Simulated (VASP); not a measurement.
The system is Fe2O3.

```
CELL_PARAMETERS angstrom
2.58480 1.49233 4.64677
-2.58480 1.49233 4.64677
0.00000 -2.98466 4.64677
ATOMIC_POSITIONS crystal
Fe 0.35493 0.35493 0.35493
Fe 0.14507 0.14507 0.14507
Fe 0.64507 0.64507 0.64507
Fe 0.85493 0.85493 0.85493
O 0.55363 0.94637 0.25000
O 0.25000 0.55363 0.94637
O 0.94637 0.25000 0.55363
O 0.44637 0.05363 0.75000
O 0.75000 0.44637 0.05363
O 0.05363 0.75000 0.44637
```

| Property | Result |
| --- | --- |
| Program | VASP 6.6.1 |
| Task | relaxation of cell and atoms |
| Functional | PBE |
| Potentials or basis | VASP PAW PBE potentials, release 64 (Fe, O) |
| Cutoff | 600 eV |
| k mesh | 4 × 4 × 4 |
| Occupations | gaussian, width 0.05 eV |
| Spin | collinear spin, antiferromagnetic start |
| Starting moments | [4.23, -4.23, 4.23, -4.23, 0.0, 0.0, 0.0, 0.0, 0.0, 0.0] μB |
| Hubbard terms | Fe d U = 4.0 eV |

At the start: pressure -8.1 GPa; volume 10.75 Å³/atom.

Question: Where does the relaxation end?

Answer: Over 9 steps the energy falls by 14.5 meV/atom and the volume is 10.27 Å³/atom (-4.5 %); space group R-3c (No. 167, to 0.1 Å) before and after; moment 0.00 μB per cell.

The path:
```csv
step,energy change (eV),largest force (eV/Å),pressure (GPa),volume (Å³)
1,0.0000,0.1219,-8.13,107.55
2,-0.0680,0.0868,7.04,99.27
3,-0.1379,0.1066,0.17,102.58
4,-0.1379,0.1062,0.36,102.49
5,-0.1423,0.0493,0.28,102.55
6,-0.1438,0.0636,0.20,102.63
7,-0.1444,0.0273,-0.21,102.85
8,-0.1444,0.0236,-0.27,102.87
9,-0.1446,0.0081,0.03,102.71
```

Final structure:
```
Fe O
1.0
     2.53242    1.46209    4.62308
    -2.53242    1.46209    4.62308
     0.00000   -2.92418    4.62308
Fe O
4 6
Cartesian
  0.0000 0.0000 4.9117
  0.0000 0.0000 2.0229
  0.0000 0.0000 8.9575
  0.0000 0.0000 11.8463
  -0.9812 1.4621 8.0904
  -0.7756 -1.5808 8.0904
  1.7568 0.1187 8.0904
  0.9812 -1.4621 5.7788
  0.7756 1.5808 5.7788
  -1.7568 -0.1187 5.7788
```

Timing: the PBE+U cell relaxation behind this (10 atoms in its input) took 20 min (wall time) on one MPI rank of AMD EPYC 9R45 (Zen 5). The command was `mpirun -np 1 vasp_std > vasp.out`. The host was shared with other jobs.
